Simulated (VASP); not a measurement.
# Sn in VASP: a series of runs

The runs below take Sn through single point, with PBEsol.

Everything below comes from runs of VASP 6.6.1. Logs are shortened: lines on timing, memory, paths and dates and some standing lists are left out, and cuts for length are marked.

### Step 1. The cell of the first run

It takes space group Im-3m (No. 229, cubic). The conventional cell has a = 3.789 Å, b = 3.789 Å, c = 3.789 Å, α = 90.00°, β = 90.00°, γ = 90.00°. Sn (site symmetry m-3m) has 14 Sn at 3.28 to 3.79 Å within 4.3 Å.

This isn't the form of Sn at room conditions, which is tetragonal (white tin).

### Step 2. Single point, PBEsol

INCAR reads:

```
PREC     = Accurate       # precision mode
ENCUT    = 500            # plane-wave cutoff, eV
EDIFF    = 1E-6           # SCF threshold, eV
ISMEAR   = -1             # smearing method
SIGMA    = 0.05           # smearing width, eV
LREAL    = False          # projectors in reciprocal space
LASPH    = True           # aspherical terms in the spheres
NELM     = 120            # most SCF steps
ALGO     = Normal         # electronic algorithm
ISIF     = 2              # what is computed and relaxed
LWAVE    = False          # write WAVECAR
LCHARG   = False          # write CHGCAR
GGA      = PS             # functional
NBANDS   = 13             # bands
GGA_COMPAT= False
```

KPOINTS reads:

```
regular mesh
0
Gamma
  13 13 13
```

POSCAR reads:

```
Sn
1.0
   -1.8946520000      1.8946520000      1.8946520000
    1.8946520000     -1.8946520000      1.8946520000
    1.8946520000      1.8946520000     -1.8946520000
Sn
1
Direct
    0.0000000000      0.0000000000      0.0000000000
```

Potentials or basis: VASP PAW PBE potentials, release 64 (Sn_d).

The run is started by

```
$ cat potpaw_PBE.64/Sn_d/POTCAR > POTCAR
$ mpirun -np 1 vasp_std > vasp.out
```

OUTCAR:

```text
PREC = Accurate
   ENCUT = 500
   EDIFF = 1E-6
   ISMEAR = -1
   LREAL = False
   LASPH = True
   NELM = 120
   ISIF = 2
   GGA = PS

 ion  position               nearest neighbor table
   1  0.000  0.000  0.000-

  LATTYP: Found a body centered cubic cell.
 ALAT       =     3.7893040000

  Lattice vectors:

 A1 = (  -1.8946520000,   1.8946520000,   1.8946520000)
 A2 = (   1.8946520000,  -1.8946520000,   1.8946520000)
 A3 = (   1.8946520000,   1.8946520000,  -1.8946520000)

Analysis of symmetry for initial positions (statically):
=====================================================================
 Subroutine PRICEL returns:
 Original cell was already a primitive cell.

 Routine SETGRP: Setting up the symmetry group for a
 body centered cubic supercell.

 Subroutine GETGRP returns: Found 48 space group operations
 (whereof 48 operations were pure point group operations)
 out of a pool of 48 trial point group operations.

The static configuration has the point symmetry O_h .

Analysis of symmetry for dynamics (positions and initial velocities):
=====================================================================
 Subroutine PRICEL returns:
 Original cell was already a primitive cell.

 Routine SETGRP: Setting up the symmetry group for a
 body centered cubic supercell.

 Subroutine GETGRP returns: Found 48 space group operations
 (whereof 48 operations were pure point group operations)
 out of a pool of 48 trial point group operations.

The dynamic configuration has the point symmetry O_h .

 Subroutine INISYM returns: Found 48 space group operations
 (whereof 48 operations are pure point group operations),
 and found     1 'primitive' translations

----------------------------------------------------------------------------------------

                                     Primitive cell

  volume of cell :      27.2050

  direct lattice vectors                    reciprocal lattice vectors
    -1.894652000  1.894652000  1.894652000     0.000000000  0.263900706  0.263900706
     1.894652000 -1.894652000  1.894652000     0.263900706  0.000000000  0.263900706
     1.894652000  1.894652000 -1.894652000     0.263900706  0.263900706  0.000000000

  length of vectors
     3.281633527  3.281633527  3.281633527     0.373211957  0.373211957  0.373211957

  position of ions in fractional coordinates (direct lattice)
     0.000000000  0.000000000  0.000000000

  ion indices of the primitive-cell ions
   primitive index   ion index
                 1           1

----------------------------------------------------------------------------------------

 KPOINTS: regular mesh

Automatic generation of k-mesh.
 Grid dimensions read from file:
 generate k-points for:   13   13   13

 Generating k-lattice:

  Cartesian coordinates                     Fractional coordinates (reciprocal lattice)
     0.000000000  0.020300054  0.020300054     0.076923077  0.000000000  0.000000000
     0.020300054  0.000000000  0.020300054     0.000000000  0.076923077  0.000000000
     0.020300054  0.020300054  0.000000000     0.000000000  0.000000000  0.076923077

  Length of vectors
     0.028708612  0.028708612  0.028708612

  Shift w.r.t. Gamma in fractional coordinates (k-lattice)
     0.000000000  0.000000000  0.000000000

 Subroutine IBZKPT returns following result:
 ===========================================

 Found     84 irreducible k-points:

 Following reciprocal coordinates:
            Coordinates               Weight
  0.000000  0.000000  0.000000      1.000000
  0.076923  0.000000  0.000000     12.000000
  0.153846  0.000000  0.000000     12.000000
  0.230769  0.000000  0.000000     12.000000
  0.307692  0.000000  0.000000     12.000000
  0.384615  0.000000  0.000000     12.000000
[... 16 lines left out ...]
  0.153846  0.076923  0.076923     24.000000
  0.230769  0.076923  0.076923     24.000000
 [... further k-points ...]
   k-points           NKPTS =     84   k-points in BZ     NKDIM =     84   number of bands    NBANDS=     13
   number of dos      NEDOS =    301   number of ions     NIONS =      1
   total plane-waves  NPLWV =  13824
   dimension x,y,z NGX =    24 NGY =   24 NGZ =   24
   dimension x,y,z NGXF=    48 NGYF=   48 NGZF=   48
   ions per type =               1
   NGX,Y,Z   is equivalent  to a cutoff of  12.16, 12.16, 12.16 a.u.
   NGXF,Y,Z  is equivalent  to a cutoff of  24.32, 24.32, 24.32 a.u.
 SYSTEM =  unknown system
   PREC   = accura    normal or accurate (medium, high low for compatibility)
   ISTART =      0    job   : 0-new  1-cont  2-samecut
   ICHARG =      2    charge: 1-file 2-atom 10-const
   ISPIN  =      1    spin polarized calculation?
   LNONCOLLINEAR =      F non collinear calculations
   LSORBIT =      F    spin-orbit coupling
   LASPH  =      T    aspherical Exc in radial PAW
   ENCUT  =  500.0 eV  36.75 Ry    6.06 a.u.   5.98  5.98  5.98*2*pi/ulx,y,z
   NELM   =    120;   NELMIN=  2; NELMDL= -5     # of ELM steps
   EDIFF  = 0.1E-05   stopping-criterion for ELM
   LREAL  =      F    real-space projection
   EDIFFG = 0.1E-04   stopping-criterion for IOM
   NSW    =      0    number of steps for IOM
   IBRION =     -1    ionic relax: 0-MD 1-quasi-New 2-CG
   NFREE  =      0    steps in history (QN), initial steepest desc. (CG)
   ISIF   =      2    stress and relaxation
   ISYM   =      2    0-nonsym 1-usesym 2-fastsym
   POTIM  = 0.5000    time-step for ionic-motion
   TEBEG  =    0.0;   TEEND  =   0.0 temperature during run
   PSTRESS=    0.0 pullay stress
   NELECT =      14.0000    total number of electrons
   NUPDOWN=      -1.0000    fix difference up-down
   EMIN   =  10.00;   EMAX   =-10.00  energy-range for DOS
   EFERMI =   0.00;   METHOD = LEGACY
   ISMEAR =    -1;   SIGMA  =   0.05  broadening in eV -4-tet -1-fermi 0-gaus
   EFERMI_NEDOS =   21; number of points for ismear=-14 and -15
   IALGO  =     38    algorithm
   IMIX   =      4    mixing-type and parameters
     AMIX     =   0.40;   BMIX     =  1.00
     AMIX_MAG =   1.60;   BMIX_MAG =  1.00
  volume/ion in A,a.u.               =      27.20       183.59
  Fermi-wavevector in a.u.,A,eV,Ry     =   1.311902  2.479135 23.416808  1.721087
  Thomas-Fermi vector in A             =   2.442331
   LORBIT       =      0    0 simple, 1 ext, 2 COOP (PROOUT), +10 PAW based schemes
   GGA     = PS    functional components
   LHFCALC =     F    Hartree Fock is set to
   AEXX    =    0.0000 exact exchange contribution
   IVDW    =     0    specifies the selected vdW correction
   LEPSILON=     F    determine dielectric tensor
   LRPA    =     F    only Hartree local field effects (RPA)
 non-spin polarized calculation
  energy-cutoff  :      500.00
  volume of cell :       27.20
 maximum number of plane-waves:       705
   NGX = 11   NGY = 11   NGZ = 11

 number of electron      13.9999996 magnetization

 Free energy of the ion-electron system (eV)
  ---------------------------------------------------
  ext. energy  EPLUGINS =         0.00000000
  ---------------------------------------------------
  free energy    TOTEN  =        -4.22397923 eV

  energy without entropy =       -4.21769356  energy(sigma->0) =       -4.22083640

 E-fermi :   7.8592     XC(G=0): -10.5010

 val. band max:        7.8417032306   @ k =  -0.4615  -0.4615   0.2308
 cond. band min:       7.8668002372   @ k =   0.3077   0.1538   0.1538
 fundamental gap:      0.0250970066
 Fermi energy:         7.8592330168

 k-point     1 :       0.0000    0.0000    0.0000
  band No.  band energies     occupation
      1     -13.5259      2.00000
      2     -13.5259      2.00000
      3     -13.5259      2.00000
      4     -13.3863      2.00000
      5     -13.3863      2.00000
      6      -3.1742      2.00000
      7      15.8594      0.00000
      8      15.8594      0.00000
      9      15.8594      0.00000
     10      20.0368      0.00000
     11      20.0368      0.00000
     12      20.0368      0.00000
     13      20.6640      0.00000

 k-point     2 :       0.0769    0.0000    0.0000
  band No.  band energies     occupation
      1     -13.5286      2.00000
      2     -13.5221      2.00000
      3     -13.5134      2.00000
      4     -13.3893      2.00000
      5     -13.3867      2.00000
      6      -3.0453      2.00000
      7      14.7579      0.00000
      8      15.3580      0.00000
      9      15.6887      0.00000
     10      18.8022      0.00000
     11      19.1065      0.00000
     12      19.7721      0.00000
     13      21.2730      0.00000

 k-point     3 :       0.1538    0.0000    0.0000
  band No.  band energies     occupation
      1     -13.5359      2.00000
      2     -13.5124      2.00000
      3     -13.4786      2.00000
      4     -13.3967      2.00000
      5     -13.3877      2.00000
      6      -2.6581      2.00000
      7      12.4772      0.00000
      8      14.3429      0.00000
      9      15.2150      0.00000
     10      17.7588      0.00000
     11      18.1325      0.00000
     12      19.6911      0.00000
     13      21.6452      0.00000
[... 305 lines left out ...]
 k-point    23 :       0.1538    0.0769    0.0769
  band No.  band energies     occupation
      1     -13.5383      2.00000
      2     -13.5174      2.00000
      3     -13.4103      2.00000
      4     -13.3994      2.00000
      5     -13.3923      2.00000
      6      -1.7547      2.00000
      7       9.8691      0.00000
      8      12.0248      0.00000
      9      12.8185      0.00000
     10      18.8472      0.00000
     11      19.0666      0.00000
     12      20.7582      0.00000
     13      22.2400      0.00000

 k-point    24 :       0.2308    0.0769    0.0769
  band No.  band energies     occupation
      1     -13.5482      2.00000
      2     -13.5054      2.00000
      3     -13.4032      2.00000
      4     -13.3918      2.00000
      5     -13.3704      2.00000
      6      -0.8597      2.00000
      7       7.7623      1.74838
      8      10.9645      0.00000
      9      12.1676      0.00000
     10      18.4799      0.00000
     11      18.9190      0.00000
     12      21.2266      0.00000
     13      22.8031      0.00000

 [... further k-points ...]

------------------------ aborting loop because EDIFF is reached ----------------------------------------

  FORCE on cell =-STRESS in cart. coord.  units (eV):
  Direction    XX          YY          ZZ          XY          YZ          ZX
  --------------------------------------------------------------------------------------
  -------------------------------------------------------------------------------------
  Total       -0.3232424     -0.3232424     -0.3232424     -0.0000000     -0.0000000      0.0000000
  in kB      -19.0366491    -19.0366491    -19.0366491     -0.0000000     -0.0000000      0.0000000
  external PRESSURE =     -19.0366491 kB  Pullay stress =       0.0000000 kB

 VOLUME and BASIS-vectors are now :
 -----------------------------------------------------------------------------
  energy-cutoff  :      500.00
  volume of cell :       27.20
      direct lattice vectors                 reciprocal lattice vectors
    -1.894652000  1.894652000  1.894652000     0.000000000  0.263900706  0.263900706
     1.894652000 -1.894652000  1.894652000     0.263900706  0.000000000  0.263900706
     1.894652000  1.894652000 -1.894652000     0.263900706  0.263900706  0.000000000

 POSITION                                       TOTAL-FORCE (eV/Angst)
 -----------------------------------------------------------------------------------
      0.00000      0.00000      0.00000        -0.000000      0.000000     -0.000000
 -----------------------------------------------------------------------------------
    total drift:                                0.000000      0.000000      0.000000

  FREE ENERGIE OF THE ION-ELECTRON SYSTEM (eV)
  ---------------------------------------------------
  free  energy   TOTEN  =        -4.2239792348 eV

  energy  without entropy=       -4.2176935602  energy(sigma->0) =       -4.22083640
```

It took 13 s on 1 thread of Intel Xeon 8481C, shared host; peak memory 0.15 GiB.

What came out:

```yaml
Free_energy: -4.2240 eV
Pressure: -1.9 GPa
Band_gap_on_the_k_mesh: zero (bands 7 and 8 overlap by 10.29 eV)
```

Levels at points of the mesh, in eV from the Fermi level:
| k point | band 3 | band 4 | band 5 | band 6 | band 7 | band 8 | band 9 | band 10 | band 11 | band 12 |
| --- | --- | --- | --- | --- | --- | --- | --- | --- | --- | --- |
| (0.00, 0.00, 0.00) | -21.39 | -21.25 | -21.25 | -11.03 | 8.00 | 8.00 | 8.00 | 12.18 | 12.18 | 12.18 |

Caveat: the PAW data sets were made with another functional, which shifts forces and pressure a little; spin-orbit coupling is left out, which moves the levels of the heavy elements.

### Step 3. Single point, PBEsol

INCAR reads:

```
SYSTEM = Sn
PREC = Accurate ; ENCUT = 500
EDIFF = 1E-6 ; ISMEAR = -1
SIGMA = 0.05 ; LREAL = .FALSE.
LASPH = .TRUE. ; NELM = 120
ALGO = Normal ; ISIF = 2
LWAVE = .FALSE. ; LCHARG = .FALSE.
GGA = PS ; NBANDS = 13
GGA_COMPAT = .FALSE.
```

KPOINTS reads:

```
regular mesh
0
G
  13 13 13
  0 0 0
```

POSCAR reads:

```
Sn
1.0
   -1.8567589600      1.8946520000      1.8946520000
    1.8946520000     -1.8567589600      1.8946520000
    1.8946520000      1.8946520000     -1.8567589600
Sn
1
Direct
    0.0000000000      0.0000000000      0.0000000000
```

Potentials or basis: VASP PAW PBE potentials, release 64 (Sn_d).

The run is started by

```
$ cat potpaw_PBE.64/Sn_d/POTCAR > POTCAR
$ mpirun -np 1 vasp_std > vasp.out
```

It took 35 s on 1 thread of Intel Xeon 8481C, shared host; peak memory 0.19 GiB.

Results (log left out):

- Free energy: -4.2240 eV
- Pressure: -2.0 GPa
- Band gap on the k mesh: zero (bands 7 and 8 overlap by 9.94 eV)

Stress tensor (GPa, compression positive):
```
-2.01 -0.06 -0.06
-0.06 -2.01 -0.06
-0.06 -0.06 -2.01
```

Levels at points of the mesh, in eV from the Fermi level:
| k point | band 5 | band 6 | band 7 | band 8 | band 9 | band 10 |
| --- | --- | --- | --- | --- | --- | --- |
| (0.00, 0.00, 0.00) | -21.27 | -11.06 | 7.63 | 8.12 | 8.12 | 12.08 |

Caveat: the PAW data sets were made with another functional, which shifts forces and pressure a little; spin-orbit coupling is left out, which moves the levels of the heavy elements.

The gap in the log of VASP goes by the Fermi energy; the results here count the filled bands.